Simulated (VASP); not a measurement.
Input of a VASP 6.6.1 run:

The input INCAR:

```
SYSTEM = AlSi3C3N
  PREC = Accurate
  ENCUT = 520
  EDIFF = 1E-7
  ISMEAR = 0
  SIGMA = 0.05
  LREAL = Auto
  LASPH = .True.
  NELM = 80
  ALGO = Normal
  ISIF = 2
  LWAVE = .False.
  LCHARG = .False.
  GGA = PE
  NBANDS = 86
```

KPOINTS

```
Automatic mesh
0
Gamma
  9 9 1
  0 0 0
```

File POSCAR:

```
AlSi3C3N
1.0
    3.0950015819      0.0000000000      0.0000000000
   -1.5475007910      2.6803499947      0.0000000000
    0.0000000000      0.0000000000     40.9579100822
Si C N Al
12 12 4 4
Direct
    0.0582944451     -0.0582944451      0.0239187862
    0.7164358466      0.2835641534      0.0861069845
    0.3741671191      0.6258328809      0.1478189205
    0.0323167275     -0.0323167275      0.2096763954
    0.3576633390      0.6423366610      0.2715417886
    0.6828796110      0.3171203890      0.3332951833
    0.0077160824     -0.0077160824      0.3951328208
    0.6660848864      0.3339151136      0.4569927034
    0.3242523133      0.6757476867      0.5187462837
   -0.0177461795      0.0177461795      0.5805927798
    0.3060311603      0.6939688397      0.6425442189
    0.6115071615      0.3884928385      0.7054124858
    0.7252871242      0.2747128758      0.0399146994
    0.3819620640      0.6180379360      0.1014683561
    0.0397112314     -0.0397112314      0.1631759190
    0.3643931479      0.6356068521      0.2251698943
    0.6898047321      0.3101952679      0.2869211982
    0.0151240326     -0.0151240326      0.3486275838
    0.6730332352      0.3269667648      0.4106182361
    0.3314776026      0.6685223974      0.4723699040
   -0.0102640921      0.0102640921      0.5340720094
    0.3144351621      0.6855648379      0.5960368419
    0.6387520951      0.3612479049      0.6576373595
   -0.0544198956      0.0544198956      0.7146380702
    0.4920730213      0.5079269787      0.7660900412
    0.8094793177      0.1905206823      0.8253785092
    0.4640916877      0.5359083123      0.8866569881
    0.7870011621      0.2129988379      0.9480318917
    0.8247678928      0.1752321072      0.7778920897
    0.4751173675      0.5248826325      0.8395115543
    0.7965519964      0.2034480036      0.9010186433
    0.4553519356      0.5446480644      0.9633565781
```

Potentials or basis: VASP PAW PBE potentials, release 64 (Si, C, N, Al).

The run is started by

```sh
$ cat potpaw_PBE.64/Si/POTCAR potpaw_PBE.64/C/POTCAR potpaw_PBE.64/N/POTCAR potpaw_PBE.64/Al/POTCAR > POTCAR
$ mpirun -np 1 vasp_std > vasp.out
```

Estimate the largest force.

0.013 eV/Å.

Estimate the band gap on the k mesh.

zero (bands 64 and 65 overlap by 0.24 eV).

Predict the pressure.

1.2 GPa.

Forces in eV/Å, atoms in the order of the input:
```
Si  -0.001  0.001  0.010
Si  -0.003  0.002  0.000
Si  -0.001  0.001  0.002
Si  -0.001  0.001  0.001
Si   0.001  0.000  0.002
Si   0.002 -0.001  0.000
Si  -0.002  0.001  0.001
Si   0.000  0.000  0.000
Si  -0.002  0.001 -0.002
Si  -0.001  0.000  0.002
Si   0.000  0.000  0.007
Si   0.002 -0.001  0.000
C    0.001 -0.001 -0.009
C    0.004 -0.002 -0.004
C    0.002 -0.001 -0.009
C    0.004 -0.002 -0.001
C   -0.002  0.001  0.000
C   -0.002  0.001 -0.001
C    0.000  0.000 -0.003
C    0.001 -0.001  0.000
C    0.003 -0.002  0.002
C   -0.004  0.002  0.000
C    0.000  0.000  0.005
C    0.001 -0.001 -0.009
N   -0.005  0.003  0.009
N   -0.001  0.001 -0.004
N    0.000  0.000 -0.008
N    0.002 -0.001 -0.003
Al   0.002 -0.001  0.002
Al   0.000  0.000  0.006
Al   0.002 -0.001  0.013
Al   0.000  0.000 -0.010
```

Time and hardware: the PBE single point behind this (32 atoms in its input) took 68 min on one MPI rank of Intel Xeon Platinum 8488C (Sapphire Rapids). The host was shared with other jobs.
